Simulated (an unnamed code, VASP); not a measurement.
## Two plane-wave programs on Zn

The input INCAR:

```
PREC = Accurate
ENCUT = 520
EDIFF = 1E-7
ISMEAR = 0
SIGMA = 0.15
LREAL = F
LASPH = T
NELM = 80
ALGO = Fast
ISIF = 2
LWAVE = F
LCHARG = F
GGA = PS
NBANDS = 19
```

Contents of KPOINTS:

```
Automatic mesh
0
Gamma
  24 24 10
```

POSCAR

```
Zn
1.0
    2.6647980532      0.0000000000      0.0000000000
   -1.3323990266      2.3077828100     -0.0230778281
    0.0000000000     -0.0494670000      4.9467000000
Zn
2
Direct
    0.3333333333      0.6666666667      0.2500000000
    0.6666666667      0.3333333333      0.7500000000
```

Input for the unnamed code:

```yaml
crystal:
  lattice:
    - [2.6647980532, 0.0, 0.0]
    - [-1.3323990266, 2.30778281, -0.0230778281]
    - [0.0, -0.049467, 4.9467]
  atoms:
    - { symbol: Zn, position: [0.3333333333, 0.6666666667, 0.25] }
    - { symbol: Zn, position: [0.6666666667, 0.3333333333, 0.75] }
basis:
  ecutwfc: 420
kpoints:
  mp_grid: { grid: [24, 24, 10] }
hamiltonian:
  xc: pbesol
scf:
  occupations: { method: gaussian, width: 0.15 }
output:
  forces: true
  stress: true
  eigenvalues: true
```

Change from the starting cell: strain -0.0200 x Voigt [0, 0, 0, 1, 0, 0], atoms carried along.

Alike in both runs: task single point; functional PBEsol; k mesh 24 × 24 × 10; occupations gaussian, width 0.15 eV; no spin polarisation.

```csv
,VASP,unnamed code
version,VASP 6.6.1,unnamed code
potentials or method,"VASP PAW PBE potentials, release 64 (Zn)","scalar-relativistic, plane waves, PAW"
plane-wave cutoff (eV),520,420
valence electrons in the cell,24,24
```

|  | VASP | unnamed code | unnamed code less VASP |
| --- | --- | --- | --- |
| gap on the k mesh at the Fermi level (eV) | none | none | - |
| pressure (GPa) | -5.0 | -5.4 | -0.34 |
| traceless stress, the component that is largest in VASP (GPa) | 1.88 | 2.01 | +0.128 |

VASP's potentials were made for PBE, not for PBEsol. A gap of «none» marks a metal or a gap that the smearing closes. The functional is the same, so the differences come from potentials, cutoffs and numerics.

Cost of the runs:

|  | unnamed code | VASP |
| --- | --- | --- |
| wall time | 33 s | not given |
| run on | 1 thread | 1 core |
| processor | Arm Neoverse V2 | virtual AMD Turin |
| launch command | `dft run input.yaml --threads 1 --pin off --max-ram 2560MiB --backend cpu --events-out ev --progress --plain --runs-dir out` | `mpirun -np 1 vasp_std > vasp.out` |

Each run was timed once on a shared host, so it is rough. A time includes anything else that the run computed. The unnamed code was a development build.
